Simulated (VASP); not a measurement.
# ZnGa4O2 (P-4m2) in VASP: relaxation of cell and atoms with PBE

Aim: the relaxation of cell and atoms of ZnGa4O2 with PBE.

Everything below comes from runs of VASP 6.6.1. Logs are shortened: lines on timing, memory, paths and dates and some standing lists are left out, and cuts for length are marked.

## 1. The cell of the first run

It takes space group P-4m2 (No. 115, tetragonal). Conventional cell: a = 3.598 Å, b = 3.598 Å, c = 8.821 Å, α = 90.00°, β = 90.00°, γ = 90.00°. Within 4.0 Å of Zn (site symmetry -4m2) lie 12 Ga at 2.88 to 3.92 Å and 4 Zn at 3.60 Å. Ga (site symmetry 2mm) has 4 O at 2.03 Å and 2 Ga at 2.79 Å within 2.8 Å. Within 3.6 Å of Ga (site symmetry 2mm) lie 7 Ga at 2.70 to 3.60 Å and 4 Zn at 2.88 Å and 1 O at 3.06 Å. O (site symmetry -4m2) has 4 Ga at 2.03 Å and 4 O at 2.54 Å within 2.7 Å. O (site symmetry -4m2) has 4 Ga at 2.03 Å and 4 O at 2.54 Å within 2.7 Å.

## 2. Relaxation of cell and atoms, PBE

Input file INCAR:

```
SYSTEM = ZnGa4O2
ALGO = Fast ; EDIFF = 1E-7
EDIFFG = -0.01 ; ENCUT = 600
GGA = PE ; IBRION = 2
ISIF = 3 ; ISMEAR = 0
LASPH = .TRUE. ; LCHARG = .FALSE.
LREAL = .FALSE. ; LWAVE = .FALSE.
NELM = 60 ; NSW = 100
PREC = Accurate ; SIGMA = 0.1
```

Input file KPOINTS:

```
k-points
0
G
  8 8 4
  0 0 0
```

Input file POSCAR:

```
ZnGa4O2
1.0
    3.5978344343      0.0000000000      0.0000000000
    0.0000000000      3.5978344343      0.0000000000
    0.0000000000      0.0000000000      8.8212942142
Zn Ga O
1 4 2
Direct
    0.0000000000      0.0000000000      0.5000000000
    0.5000000000      0.0000000000      0.8944729413
    0.0000000000      0.5000000000      0.1055270587
    0.5000000000      0.5000000000      0.6528995625
    0.5000000000      0.5000000000      0.3471004375
    0.0000000000      0.0000000000      0.0000000000
    0.5000000000      0.5000000000      0.0000000000
```

Potentials or basis: VASP PAW PBE potentials, release 64 (Zn, Ga_d, O).

On the command line:

```bash
> cat potpaw_PBE.64/Zn/POTCAR potpaw_PBE.64/Ga_d/POTCAR potpaw_PBE.64/O/POTCAR > POTCAR
> mpirun -np 1 vasp_std > vasp.out
```

OUTCAR:

```text
SYSTEM = ZnGa4O2
   EDIFF = 1E-7
   EDIFFG = -0.01
   ENCUT = 600
   GGA = PE
   IBRION = 2
   ISIF = 3
   ISMEAR = 0
   LASPH = .TRUE.
   LREAL = .FALSE.
   NELM = 60
   NSW = 100
   PREC = Accurate

 ion  position               nearest neighbor table
   1  0.000  0.000  0.500-   4 2.88   5 2.88   4 2.88   5 2.88   4 2.88   5 2.88   4 2.88   5 2.88

   2  0.500  0.000  0.894-   6 2.03   7 2.03   7 2.03   6 2.03   4 2.79   4 2.79
   3  0.000  0.500  0.106-   6 2.03   7 2.03   6 2.03   7 2.03   5 2.79   5 2.79
   4  0.500  0.500  0.653-   5 2.70   2 2.79   2 2.79   1 2.88   1 2.88   1 2.88   1 2.88
   5  0.500  0.500  0.347-   4 2.70   3 2.79   3 2.79   1 2.88   1 2.88   1 2.88   1 2.88
   6  0.000  0.000  0.000-   2 2.03   3 2.03   3 2.03   2 2.03
   7  0.500  0.500  0.000-   2 2.03   3 2.03   2 2.03   3 2.03

  LATTYP: Found a simple tetragonal cell.
 ALAT       =     3.5978344343
 C/A-ratio  =     2.4518343952

  Lattice vectors:

 A1 = (   3.5978344343,   0.0000000000,   0.0000000000)
 A2 = (   0.0000000000,   3.5978344343,   0.0000000000)
 A3 = (   0.0000000000,   0.0000000000,   8.8212942142)

Analysis of symmetry for initial positions (statically):
=====================================================================
 Subroutine PRICEL returns:
 Original cell was already a primitive cell.

 Routine SETGRP: Setting up the symmetry group for a
 simple tetragonal supercell.

 Subroutine GETGRP returns: Found  8 space group operations
 (whereof  8 operations were pure point group operations)
 out of a pool of 16 trial point group operations.

The static configuration has the point symmetry D_2d.

Analysis of symmetry for dynamics (positions and initial velocities):
=====================================================================
 Subroutine PRICEL returns:
 Original cell was already a primitive cell.

 Routine SETGRP: Setting up the symmetry group for a
 simple tetragonal supercell.

 Subroutine GETGRP returns: Found  8 space group operations
 (whereof  8 operations were pure point group operations)
 out of a pool of 16 trial point group operations.

The dynamic configuration has the point symmetry D_2d.

 Subroutine INISYM returns: Found  8 space group operations
 (whereof  8 operations are pure point group operations),
 and found     1 'primitive' translations

----------------------------------------------------------------------------------------

                                     Primitive cell

  volume of cell :     114.1865

  direct lattice vectors                    reciprocal lattice vectors
     3.597834434  0.000000000  0.000000000     0.277944974  0.000000000  0.000000000
     0.000000000  3.597834434  0.000000000     0.000000000  0.277944974  0.000000000
     0.000000000  0.000000000  8.821294214     0.000000000  0.000000000  0.113362050

  length of vectors
     3.597834434  3.597834434  8.821294214     0.277944974  0.277944974  0.113362050

  position of ions in fractional coordinates (direct lattice)
     0.000000000  0.000000000  0.500000000
     0.500000000  0.000000000  0.894472941
     0.000000000  0.500000000  0.105527059
     0.500000000  0.500000000  0.652899562
     0.500000000  0.500000000  0.347100438
     0.000000000  0.000000000  0.000000000
     0.500000000  0.500000000  0.000000000

  ion indices of the primitive-cell ions
   primitive index   ion index
                 1           1
                 2           2
                 3           3
                 4           4
                 5           5
                 6           6
                 7           7

----------------------------------------------------------------------------------------

 KPOINTS: k-points

Automatic generation of k-mesh.
 Grid dimensions read from file:
 generate k-points for:    8    8    4

 Generating k-lattice:

  Cartesian coordinates                     Fractional coordinates (reciprocal lattice)
     0.034743122  0.000000000  0.000000000     0.125000000  0.000000000  0.000000000
     0.000000000  0.034743122  0.000000000     0.000000000  0.125000000  0.000000000
     0.000000000  0.000000000  0.028340513     0.000000000  0.000000000  0.250000000

  Length of vectors
     0.034743122  0.034743122  0.028340513

  Shift w.r.t. Gamma in fractional coordinates (k-lattice)
     0.000000000  0.000000000  0.000000000

 Subroutine IBZKPT returns following result:
 ===========================================

 Found     45 irreducible k-points:

 Following reciprocal coordinates:
            Coordinates               Weight
  0.000000  0.000000  0.000000      1.000000
  0.125000  0.000000  0.000000      4.000000
  0.250000  0.000000  0.000000      4.000000
  0.375000  0.000000  0.000000      4.000000
  0.500000  0.000000  0.000000      2.000000
  0.125000  0.125000  0.000000      4.000000
[... 16 lines left out ...]
  0.375000  0.125000  0.250000     16.000000
  0.500000  0.125000  0.250000      8.000000
 [... further k-points ...]
   k-points           NKPTS =     45   k-points in BZ     NKDIM =     45   number of bands    NBANDS=     45
   number of dos      NEDOS =    301   number of ions     NIONS =      7
   total plane-waves  NPLWV =  63000
   dimension x,y,z NGX =    30 NGY =   30 NGZ =   70
   dimension x,y,z NGXF=    60 NGYF=   60 NGZF=  140
   ions per type =               1   4   2
   NGX,Y,Z   is equivalent  to a cutoff of  13.86, 13.86, 13.19 a.u.
   NGXF,Y,Z  is equivalent  to a cutoff of  27.72, 27.72, 26.38 a.u.
 SYSTEM =  ZnGa4O2
   PREC   = accura    normal or accurate (medium, high low for compatibility)
   ISTART =      0    job   : 0-new  1-cont  2-samecut
   ICHARG =      2    charge: 1-file 2-atom 10-const
   ISPIN  =      1    spin polarized calculation?
   LNONCOLLINEAR =      F non collinear calculations
   LSORBIT =      F    spin-orbit coupling
   LASPH  =      T    aspherical Exc in radial PAW
   ENCUT  =  600.0 eV  44.10 Ry    6.64 a.u.   7.19  7.19 17.62*2*pi/ulx,y,z
   NELM   =     60;   NELMIN=  2; NELMDL= -5     # of ELM steps
   EDIFF  = 0.1E-06   stopping-criterion for ELM
   LREAL  =      F    real-space projection
   EDIFFG = -.1E-01   stopping-criterion for IOM
   NSW    =    100    number of steps for IOM
   IBRION =      2    ionic relax: 0-MD 1-quasi-New 2-CG
   NFREE  =      1    steps in history (QN), initial steepest desc. (CG)
   ISIF   =      3    stress and relaxation
   ISYM   =      2    0-nonsym 1-usesym 2-fastsym
   POTIM  = 0.5000    time-step for ionic-motion
   TEBEG  =    0.0;   TEEND  =   0.0 temperature during run
   PSTRESS=    0.0 pullay stress
   NELECT =      76.0000    total number of electrons
   NUPDOWN=      -1.0000    fix difference up-down
   EMIN   =  10.00;   EMAX   =-10.00  energy-range for DOS
   EFERMI =   0.00;   METHOD = LEGACY
   ISMEAR =     0;   SIGMA  =   0.10  broadening in eV -4-tet -1-fermi 0-gaus
   EFERMI_NEDOS =   21; number of points for ismear=-14 and -15
   IALGO  =     68    algorithm
   IMIX   =      4    mixing-type and parameters
     AMIX     =   0.40;   BMIX     =  1.00
     AMIX_MAG =   1.60;   BMIX_MAG =  1.00
  volume/ion in A,a.u.               =      16.31       110.08
  Fermi-wavevector in a.u.,A,eV,Ry     =   1.429358  2.701096 27.797593  2.043065
  Thomas-Fermi vector in A             =   2.549321
   LORBIT       =      0    0 simple, 1 ext, 2 COOP (PROOUT), +10 PAW based schemes
   GGA     = PE    functional components
   LHFCALC =     F    Hartree Fock is set to
   AEXX    =    0.0000 exact exchange contribution
   IVDW    =     0    specifies the selected vdW correction
   LEPSILON=     F    determine dielectric tensor
   LRPA    =     F    only Hartree local field effects (RPA)
 conjugate gradient relaxation of ions
 non-spin polarized calculation
 RMM-DIIS sequential band-by-band and
 Gauss-broadening in eV      SIGMA  =   0.10
  energy-cutoff  :      600.00
  volume of cell :      114.19
 maximum number of plane-waves:      3872
 NGX is ok and might be reduce to    30

--------------------------------------- Ionic step        1  -------------------------------------------

 number of electron      76.0000037 magnetization

 Free energy of the ion-electron system (eV)
  ---------------------------------------------------
  ext. energy  EPLUGINS =         0.00000000
  ---------------------------------------------------
  free energy    TOTEN  =       -27.15307752 eV

  energy without entropy =      -27.14714282  energy(sigma->0) =      -27.15011017

------------------------ aborting loop because EDIFF is reached ----------------------------------------

  FORCE on cell =-STRESS in cart. coord.  units (eV):
  Direction    XX          YY          ZZ          XY          YZ          ZX
  --------------------------------------------------------------------------------------
  -------------------------------------------------------------------------------------
  Total        0.5004198      0.5004198     -0.1443906      0.0000000     -0.0000000      0.0000000
  in kB        7.0215084      7.0215084     -2.0259790      0.0000000     -0.0000000      0.0000000
  external PRESSURE =       4.0056792 kB  Pullay stress =       0.0000000 kB
[... 231 lines left out ...]
  energy  without entropy=      -27.1518826868  energy(sigma->0) =      -27.15445928

--------------------------------------- Ionic step        7  -------------------------------------------

 number of electron      76.0000025 magnetization

 Free energy of the ion-electron system (eV)
  ---------------------------------------------------
  ext. energy  EPLUGINS =         0.00000000
  ---------------------------------------------------
  free energy    TOTEN  =       -27.15713907 eV

  energy without entropy =      -27.15202512  energy(sigma->0) =      -27.15458209

 E-fermi :   4.1552     XC(G=0): -10.5416

 val. band max:        4.0860275662   @ k =   0.1250   0.0000   0.0000
 cond. band min:       4.1645671748   @ k =   0.3750   0.2500   0.5000
 fundamental gap:      0.0785396086
 Fermi energy:         4.1551874779

 k-point     1 :       0.0000    0.0000    0.0000
  band No.  band energies     occupation
      1     -16.2756      2.00000
      2     -14.3403      2.00000
      3     -10.7751      2.00000
      4     -10.7751      2.00000
      5     -10.7011      2.00000
      6     -10.6948      2.00000
[... 1141 lines left out ...]
     44       8.6853      0.00000
     45      10.5918      0.00000

 [... further k-points ...]

------------------------ aborting loop because EDIFF is reached ----------------------------------------

  FORCE on cell =-STRESS in cart. coord.  units (eV):
  Direction    XX          YY          ZZ          XY          YZ          ZX
  --------------------------------------------------------------------------------------
  -------------------------------------------------------------------------------------
  Total       -0.0284168     -0.0284168     -0.0004086      0.0000000      0.0000000      0.0000000
  in kB       -0.3978416     -0.3978416     -0.0057212      0.0000000      0.0000000      0.0000000
  external PRESSURE =      -0.2671348 kB  Pullay stress =       0.0000000 kB
[... 22 lines left out ...]
  FREE ENERGIE OF THE ION-ELECTRON SYSTEM (eV)
  ---------------------------------------------------
  free  energy   TOTEN  =       -27.1571390668 eV

  energy  without entropy=      -27.1520251211  energy(sigma->0) =      -27.15458209

 reached required accuracy - stopping structural energy minimisation
```

It took 42 min on 1 thread of Oxide Virtual Turin-like, shared host; peak memory 0.38 GiB.

What came out:

| Quantity | Value |
| --- | --- |
| Free energy | -27.1571 eV |
| Relaxed volume | 16.35 Å³/atom |
| Relaxed cell | a = 3.613 Å, b = 3.613 Å, c = 8.766 Å, α = 90.00°, β = 90.00°, γ = 90.00° |
| Space group after relaxing (to 0.1 Å) | P-4m2 (No. 115) |
| Energy gained by relaxing | 0.6 meV/atom |
| Ionic steps | 7 |
| Pressure after relaxing | 0.0 GPa |
| Largest force after relaxing | 0.008 eV/Å |
| Band gap on the k mesh | zero (bands 38 and 39 overlap by 2.84 eV) |

Forces in eV/Å, atoms in the order of the input:
```
Zn   0.000  0.000  0.000
Ga   0.000  0.000 -0.008
Ga   0.000  0.000  0.008
Ga   0.000  0.000 -0.002
Ga   0.000  0.000  0.002
O    0.000  0.000  0.000
O    0.000  0.000  0.000
```

The path:
```tsv
step	energy change (eV)	largest force (eV/Å)	pressure (GPa)	volume (Å³)
1	0.0000	0.0858	0.40	114.19
2	-0.0026	0.0601	-0.23	114.86
3	-0.0026	0.0588	-0.25	114.90
4	-0.0037	0.0284	-0.12	114.67
5	-0.0040	0.0316	-0.04	114.53
6	-0.0040	0.0347	-0.02	114.51
7	-0.0041	0.0084	-0.03	114.44
```

Final structure:
```xyz
7
Lattice="3.6133 0.0000 0.0000 0.0000 3.6133 0.0000 0.0000 0.0000 8.7655" Properties=species:S:1:pos:R:3 pbc="T T T"
Zn    0.0000    0.0000    4.3828
Ga    1.8066    3.6133    7.8345
Ga    3.6133    1.8066    0.9311
Ga    1.8066    1.8066    5.7116
Ga    1.8066    1.8066    3.0539
O     3.6133    0.0000    0.0000
O     1.8066    1.8066    0.0000
```

Levels at points of the mesh, in eV from the Fermi level:
| k point | band 36 | band 37 | band 38 | band 39 | band 40 | band 41 |
| --- | --- | --- | --- | --- | --- | --- |
| (0.00, 0.00, 0.00) | -2.67 | 1.44 | 1.88 | 1.88 | 2.18 | 3.31 |
| (0.50, 0.00, 0.00) | -3.04 | -1.84 | -1.32 | 0.78 | 3.18 | 4.13 |
| (0.50, 0.50, 0.00) | -1.79 | -1.79 | -1.64 | -0.96 | -0.96 | 0.53 |
| (0.00, 0.00, 0.50) | -1.32 | -0.81 | 1.78 | 1.78 | 2.45 | 3.05 |
| (0.50, 0.00, 0.50) | -4.19 | -2.28 | -0.29 | 1.18 | 2.73 | 4.05 |
| (0.50, 0.50, 0.50) | -1.79 | -1.79 | -1.57 | -0.61 | -0.61 | 1.68 |

The gap in the log of VASP goes by the Fermi energy; the results here count the filled bands.